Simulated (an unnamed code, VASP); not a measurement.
One calculation of CrSeS, two programs

```
Cr S Se
1.0
     3.15467    0.00000    0.00000
    -1.57734    2.73203    0.00000
     0.00000    0.00000   29.80980
Cr S Se
1 1 1
Direct
  0.00000 0.00000 0.30461
  0.33333 0.66667 0.35084
  0.66667 0.33333 0.25029
```

Alike in both runs: task single point; functional PBE; k mesh 12 × 12 × 1; occupations fermi-dirac, width 0.02 eV; no spin polarisation.

```csv
,VASP,unnamed code
version,VASP 6.6.1,unnamed code
potentials or method,"VASP PAW PBE potentials, release 64 (Cr_pv, S, Se)","plane waves, PAW"
plane-wave cutoff (eV),520,420
valence electrons in the cell,24,36
```

```tsv
	VASP	unnamed code	unnamed code less VASP
rms of the force components (eV/Å)	0.133	0.132	-0.0002
```

Atom by atom the forces differ by 0.009 eV/Å (rms over components). With one functional, cell and mesh, what is left measures potentials, basis and numerics. VASP's potentials hold 24 valence electrons a cell and the unnamed code's 36, so a difference there can come from the potentials and not from the codes.

Time and hardware:

|  | VASP | unnamed code |
| --- | --- | --- |
| wall time | not given | 11 s |
| run on | 1 core | 2 threads |
| processor | Intel Xeon Platinum 8488C (Sapphire Rapids) | Arm Neoverse N1 |
| launch command | `mpirun -np 1 vasp_std > vasp.out` | `dft run input.yaml --threads 2 --pin off --max-ram 2764MiB --backend cpu --events-out ev --progress --plain --runs-dir out` |

Each run was timed once on a host shared with other jobs, which can slow it. A time includes anything else that the run computed. The unnamed code was a development build. These times show the scale of the cost.
